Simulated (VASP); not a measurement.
# BaTe (Fm-3m) in VASP: settings compared, part 2 of 2

VASP 6.6.1.

## 3. Single point, PBE, non-collinear spin, zero start, spin-orbit coupling

Contents of INCAR:

```
PREC     = Accurate       # precision mode
ENCUT    = 520            # plane-wave cutoff, eV
EDIFF    = 1E-7           # SCF threshold, eV
ISMEAR   = 0              # smearing method
SIGMA    = 0.01           # smearing width, eV
LREAL    = F              # projectors in reciprocal space
LASPH    = T              # aspherical terms in the spheres
NELM     = 150            # most SCF steps
ALGO     = Normal         # electronic algorithm
ISIF     = 2              # what is computed and relaxed
LWAVE    = F              # write WAVECAR
LCHARG   = T              # write CHGCAR
MAGMOM   = 0 0 0 0 0 0    # initial moments
LORBIT   = 11             # projections on sites
LSORBIT  = T              # spin-orbit coupling
GGA_COMPAT= F            
LORBMOM  = T            
GGA      = PE             # functional
LVHAR    = T            
NBANDS   = 28             # bands
```

Contents of KPOINTS:

```
regular mesh
0
Gamma
  6 6 6
```

Contents of POSCAR:

```
BaTe
1.0
    0.0000000000      3.5323793482      3.5323793482
    3.5323793482      0.0000000000      3.5323793482
    3.5323793482      3.5323793482      0.0000000000
Ba Te
1 1
Direct
    0.0000000000      0.0000000000      0.0000000000
    0.5000000000      0.5000000000      0.5000000000
```

Potentials or basis: VASP PAW PBE potentials, release 64 (Ba_sv, Te).

Launch:

```bash
$ cat potpaw_PBE.64/Ba_sv/POTCAR potpaw_PBE.64/Te/POTCAR > POTCAR
$ mpirun -np 1 vasp_ncl > vasp.out
```

OUTCAR:

```text
PREC = Accurate
   ENCUT = 520
   EDIFF = 1E-7
   ISMEAR = 0
   LREAL = F
   LASPH = T
   NELM = 150
   ISIF = 2
   LORBIT = 11
   LSORBIT = T
   GGA = PE

 ion  position               nearest neighbor table
   1  0.000  0.000  0.000-   2 3.53   2 3.53   2 3.53   2 3.53   2 3.53   2 3.53
   2  0.500  0.500  0.500-   1 3.53   1 3.53   1 3.53   1 3.53   1 3.53   1 3.53

  LATTYP: Found a face centered cubic cell.
 ALAT       =     7.0647586964

  Lattice vectors:

 A1 = (   0.0000000000,   3.5323793482,   3.5323793482)
 A2 = (   3.5323793482,   0.0000000000,   3.5323793482)
 A3 = (   3.5323793482,   3.5323793482,   0.0000000000)

Analysis of symmetry for initial positions (statically):
=====================================================================
 Subroutine PRICEL returns:
 Original cell was already a primitive cell.

 Routine SETGRP: Setting up the symmetry group for a
 face centered cubic supercell.

 Subroutine GETGRP returns: Found 48 space group operations
 (whereof 48 operations were pure point group operations)
 out of a pool of 48 trial point group operations.

The static configuration has the point symmetry O_h .

Analysis of symmetry for dynamics (positions and initial velocities):
=====================================================================
 Subroutine PRICEL returns:
 Original cell was already a primitive cell.

 Routine SETGRP: Setting up the symmetry group for a
 face centered cubic supercell.

 Subroutine GETGRP returns: Found 48 space group operations
 (whereof 48 operations were pure point group operations)
 out of a pool of 48 trial point group operations.

The dynamic configuration has the point symmetry O_h .

Analysis of structural, dynamic, and magnetic symmetry:
=====================================================================
 Subroutine PRICEL returns:
 Original cell was already a primitive cell.

 Routine SETGRP: Setting up the symmetry group for a
 face centered cubic supercell.

 Subroutine GETGRP returns: Found 48 space group operations
 (whereof 48 operations were pure point group operations)
 out of a pool of 48 trial point group operations.

The overall configuration has the point symmetry O_h .

 Subroutine INISYM returns: Found 48 space group operations
 (whereof 48 operations are pure point group operations),
 and found     1 'primitive' translations

----------------------------------------------------------------------------------------

                                     Primitive cell

  volume of cell :      88.1520

  direct lattice vectors                    reciprocal lattice vectors
     0.000000000  3.532379348  3.532379348    -0.141547651  0.141547651  0.141547651
     3.532379348  0.000000000  3.532379348     0.141547651 -0.141547651  0.141547651
     3.532379348  3.532379348  0.000000000     0.141547651  0.141547651 -0.141547651

  length of vectors
     4.995538782  4.995538782  4.995538782     0.245167724  0.245167724  0.245167724

[... 625 lines left out ...]

  FORCE on cell =-STRESS in cart. coord.  units (eV):
  Direction    XX          YY          ZZ          XY          YZ          ZX
  --------------------------------------------------------------------------------------
  -------------------------------------------------------------------------------------
  Total        0.1642713      0.1642713      0.1642713      0.0000000     -0.0000000      0.0000000
  in kB        2.9856596      2.9856596      2.9856596      0.0000000     -0.0000000      0.0000000
  external PRESSURE =       2.9856596 kB  Pullay stress =       0.0000000 kB

 VOLUME and BASIS-vectors are now :
 -----------------------------------------------------------------------------
  energy-cutoff  :      520.00
  volume of cell :       88.15
      direct lattice vectors                 reciprocal lattice vectors
     0.000000000  3.532379348  3.532379348    -0.141547651  0.141547651  0.141547651
     3.532379348  0.000000000  3.532379348     0.141547651 -0.141547651  0.141547651
     3.532379348  3.532379348  0.000000000     0.141547651  0.141547651 -0.141547651

 POSITION                                       TOTAL-FORCE (eV/Angst)
 -----------------------------------------------------------------------------------
      0.00000      0.00000      0.00000         0.000000      0.000000      0.000000
      3.53238      3.53238      3.53238        -0.000000     -0.000000     -0.000000
 -----------------------------------------------------------------------------------
    total drift:                                0.000000     -0.000000     -0.000000

  FREE ENERGIE OF THE ION-ELECTRON SYSTEM (eV)
  ---------------------------------------------------
  free  energy   TOTEN  =        -8.9183937874 eV

  energy  without entropy=       -8.9183937874  energy(sigma->0) =       -8.91839379

 orbital moment (x)

 # of ion     p       d       tot
 ----------------------------------------
  1         0.000   0.000   0.000
  2         0.000   0.000   0.000
 ----------------------------------------
            0.000   0.000   0.000

 orbital moment (y)

 # of ion     p       d       tot
 ----------------------------------------
  1         0.000  -0.000  -0.000
  2         0.000   0.000   0.000
 ----------------------------------------
            0.000  -0.000  -0.000

 orbital moment (z)

 # of ion     p       d       tot
 ----------------------------------------
  1        -0.000   0.000   0.000
  2         0.000  -0.000  -0.000
 ----------------------------------------
           -0.000   0.000   0.000

 Spin-Orbit-Coupling matrix elements

 Ion:    1  E_soc:     -0.3946261
 l=   1
     0.0000000    -0.0652602    -0.0652602
    -0.0652602     0.0000000    -0.0652602
    -0.0652602    -0.0652602     0.0000000
 l=   2
     0.0000000     0.0000210     0.0000000     0.0000210    -0.0005318
     0.0000210     0.0000000    -0.0003989     0.0000210    -0.0001330
     0.0000000    -0.0003989     0.0000000    -0.0003989     0.0000000
     0.0000210     0.0000210    -0.0003989     0.0000000    -0.0001330
    -0.0005318    -0.0001330     0.0000000    -0.0001330     0.0000000
 l=   3
     0.0000000     0.0000000     0.0000000     0.0000000     0.0000000     0.0000000     0.0000000
     0.0000000     0.0000000     0.0000000     0.0000000     0.0000000     0.0000000     0.0000000
     0.0000000     0.0000000     0.0000000     0.0000000     0.0000000     0.0000000     0.0000000
     0.0000000     0.0000000     0.0000000     0.0000000     0.0000000     0.0000000     0.0000000
     0.0000000     0.0000000     0.0000000     0.0000000     0.0000000     0.0000000     0.0000000
     0.0000000     0.0000000     0.0000000     0.0000000     0.0000000     0.0000000     0.0000000
     0.0000000     0.0000000     0.0000000     0.0000000     0.0000000     0.0000000     0.0000000

 Ion:    2  E_soc:     -0.1887800
 l=   1
     0.0000000    -0.0314617    -0.0314617
    -0.0314617     0.0000000    -0.0314617
    -0.0314617    -0.0314617     0.0000000
 l=   2
     0.0000000    -0.0000032     0.0000000    -0.0000032     0.0000015
    -0.0000032     0.0000000     0.0000011    -0.0000032     0.0000004
     0.0000000     0.0000011     0.0000000     0.0000011     0.0000000
    -0.0000032    -0.0000032     0.0000011     0.0000000     0.0000004
     0.0000015     0.0000004     0.0000000     0.0000004     0.0000000
 l=   3
     0.0000000     0.0000000     0.0000000     0.0000000     0.0000000     0.0000000     0.0000000
     0.0000000     0.0000000     0.0000000     0.0000000     0.0000000     0.0000000     0.0000000
     0.0000000     0.0000000     0.0000000     0.0000000     0.0000000     0.0000000     0.0000000
     0.0000000     0.0000000     0.0000000     0.0000000     0.0000000     0.0000000     0.0000000
     0.0000000     0.0000000     0.0000000     0.0000000     0.0000000     0.0000000     0.0000000
     0.0000000     0.0000000     0.0000000     0.0000000     0.0000000     0.0000000     0.0000000
     0.0000000     0.0000000     0.0000000     0.0000000     0.0000000     0.0000000     0.0000000

 total charge

# of ion       s       p       d       tot
------------------------------------------
    1        2.008   5.606   0.258   7.872
    2        1.341   2.119   0.003   3.463
--------------------------------------------------
tot          3.349   7.725   0.261  11.335

 magnetization (x)

# of ion       s       p       d       tot
------------------------------------------
    1        0.000  -0.000   0.000   0.000
    2       -0.000   0.000  -0.000   0.000
--------------------------------------------------
tot          0.000   0.000   0.000   0.000

 magnetization (y)

# of ion       s       p       d       tot
------------------------------------------
    1       -0.000   0.000   0.000  -0.000
    2       -0.000   0.000   0.000  -0.000
--------------------------------------------------
tot         -0.000   0.000   0.000  -0.000

 magnetization (z)

# of ion       s       p       d       tot
------------------------------------------
    1        0.000  -0.000   0.000   0.000
    2       -0.000   0.000  -0.000  -0.000
--------------------------------------------------
tot          0.000  -0.000   0.000   0.000
```

Wall time 2.2 min (1 thread of Intel Xeon Platinum 8275CL at 3.00GHz (Skylake/Cascade Lake), shared host); peak memory 0.5 GiB.

What came out:

* Free energy: -8.9184 eV
* Pressure: 0.3 GPa
* Net moment: 0.00 μB per cell
* Valence electrons inside the program's atomic spheres: Ba 7.87; Te 3.46

Moments on the atoms (μB; x, y, z):
```
Ba  0.00 0.00 0.00
Te  0.00 0.00 0.00
```

## 4. Single point, HSE06

This run uses another cell than the first one, of 43.75 Å³/atom.

Contents of POSCAR:

```
BaTe
1.0
    0.0000000000      3.5237609608      3.5237609608
    3.5237609608      0.0000000000      3.5237609608
    3.5237609608      3.5237609608      0.0000000000
Ba Te
1 1
Direct
    0.0000000000      0.0000000000      0.0000000000
    0.5000000000      0.5000000000      0.5000000000
```

Contents of INCAR.step1:

```
PREC = Accurate ; ENCUT = 520
EDIFF = 1E-5 ; ISMEAR = -1
SIGMA = 0.02 ; LREAL = False
LASPH = True ; NELM = 60
ALGO = Normal ; ISIF = 2
LWAVE = True ; LCHARG = False
NBANDS = 15 ; GGA = PE
```

Contents of INCAR.step2:

```
PREC = Accurate ; ENCUT = 520
EDIFF = 1E-6 ; ISMEAR = -1
SIGMA = 0.02 ; LREAL = False
LASPH = True ; NELM = 60
ALGO = Normal ; ISIF = 2
LWAVE = False ; LCHARG = False
GGA = PE ; LHFCALC = True
HFSCREEN = 0.2079 ; PRECFOCK = Normal
NBANDS = 15 ; ISTART = 1
```

Contents of KPOINTS:

```
Automatic mesh
0
Gamma
  4 4 4
```

Launch:

```bash
$ cat potpaw_PBE.64/Ba_sv/POTCAR potpaw_PBE.64/Te/POTCAR > POTCAR
$ cp INCAR.step1 INCAR
$ mpirun -np 1 vasp_std > vasp.out
$ cp INCAR.step2 INCAR
$ mpirun -np 1 vasp_std > vasp.out
```

It took 10 min on 1 thread of Intel Xeon Platinum 8275CL at 3.00GHz (Skylake/Cascade Lake), shared host; peak memory 0.35 GiB.

Results (log left out):

```
Free energy            : -9.8002 eV
Pressure               : 0.2 GPa
Band gap on the k mesh : 2.28 eV (least direct gap 2.71 eV)
```

Levels at points of the mesh, in eV from the valence-band top:
```csv
k point,band 5,band 6,band 7,band 8,band 9,band 10,band 11,band 12
"(0.00, 0.00, 0.00)",-10.34,0.00,0.00,0.00,3.57,3.78,3.78,3.78
"(0.50, 0.00, 0.00)",-9.54,-2.35,-1.15,-1.15,4.89,5.70,5.89,5.89
"(0.50, 0.50, 0.00)",-10.10,-1.26,-0.43,-0.43,2.28,5.34,5.41,6.51
```

Caveat: the PAW data sets were made with another functional, which shifts forces and pressure a little; spin-orbit coupling is left out, which moves the levels of the heavy elements.

## 5. Single point, HSE06

Contents of POSCAR:

```
BaTe
1.0
    0.0000000000      3.5323793482      3.5323793482
    3.5323793482      0.0000000000      3.5323793482
    3.5323793482      3.5323793482      0.0000000000
Ba Te
1 1
Direct
    0.0000000000      0.0000000000      0.0000000000
    0.5000000000      0.5000000000      0.5000000000
```

Contents of INCAR.step1:

```
PREC = Accurate ; ENCUT = 520
EDIFF = 1E-5 ; ISMEAR = 0
SIGMA = 0.01 ; LREAL = False
LASPH = True ; NELM = 100
ALGO = Normal ; ISIF = 2
LWAVE = True ; GGA = PE
NBANDS = 15
```

Contents of INCAR.step2:

```
PREC = Accurate ; ENCUT = 520
EDIFF = 1E-6 ; ISMEAR = 0
SIGMA = 0.01 ; LREAL = False
LASPH = True ; NELM = 100
ALGO = Normal ; ISIF = 2
LWAVE = False ; LCHARG = True
GGA = PE ; LHFCALC = True
HFSCREEN = 0.2079 ; PRECFOCK = Normal
LELF = True ; LVHAR = True
ISTART = 1 ; NBANDS = 15
```

Contents of KPOINTS:

```
regular mesh
0
Gamma
  4 4 4
```

Launch:

```bash
$ cat potpaw_PBE.64/Ba_sv/POTCAR potpaw_PBE.64/Te/POTCAR > POTCAR
$ cp INCAR.step1 INCAR
$ mpirun -np 1 vasp_std > vasp.out
$ cp INCAR.step2 INCAR
$ mpirun -np 1 vasp_std > vasp.out
```

Wall time 11 min (1 thread of Intel Xeon Platinum 8275CL at 3.00GHz (Skylake/Cascade Lake), shared host); peak memory 0.37 GiB.

It converged, with:

```yaml
Free_energy: -9.8006 eV
Pressure: 0.0 GPa
Band_gap_on_the_k_mesh: 2.30 eV (least direct gap 2.73 eV)
```

Levels at points of the mesh, in eV from the valence-band top:
```csv
k point,band 6,band 7,band 8,band 9,band 10,band 11
"(0.00, 0.00, 0.00)",0.00,0.00,0.00,3.54,3.79,3.79
"(0.50, 0.00, 0.00)",-2.32,-1.13,-1.13,4.88,5.68,5.87
"(0.50, 0.50, 0.00)",-1.25,-0.43,-0.43,2.30,5.32,5.38
```

Caveat: the PAW data sets were made with another functional, which shifts forces and pressure a little; spin-orbit coupling is left out, which moves the levels of the heavy elements. A k mesh can miss the band edges.

## 6. The runs side by side

```tsv
task	level	spin	cell	k mesh	cutoff (eV)	smearing	grid for exact exchange (PRECFOCK)	share of exact exchange	screening parameter	gap on the mesh (eV)	pressure (GPa)
relaxation of cell and atoms	r2SCAN	off	relaxed from a = 4.996 Å, angles 60.0°, 2 atoms	6 × 6 × 6	600	fermi-dirac 0.02 eV	-	-	-	1.95	0.0
single point	PBE	non-collinear, zero start, SOC	a = 4.996 Å, angles 60.0°, 2 atoms	6 × 6 × 6	520	gaussian 0.01 eV	-	-	-	-	0.3
single point	HSE06	off	a = 4.983 Å, angles 60.0°, 2 atoms	4 × 4 × 4	520	fermi-dirac 0.02 eV	Normal	0.25	0.2079 1/Å	2.28	0.2
single point	HSE06	off	a = 4.996 Å, angles 60.0°, 2 atoms	4 × 4 × 4	520	gaussian 0.01 eV	Normal	0.25	0.2079 1/Å	2.30	0.0
```

Alike in all rows: potentials or basis VASP PAW PBE potentials, release 64 (Ba_sv, Te).

Caveats: the PAW data sets were made with another functional, which shifts forces and pressure a little (at least some runs); spin-orbit coupling is left out, which moves the levels of the heavy elements (at least some runs).

Absolute energies hang on the potentials; compare differences alone.
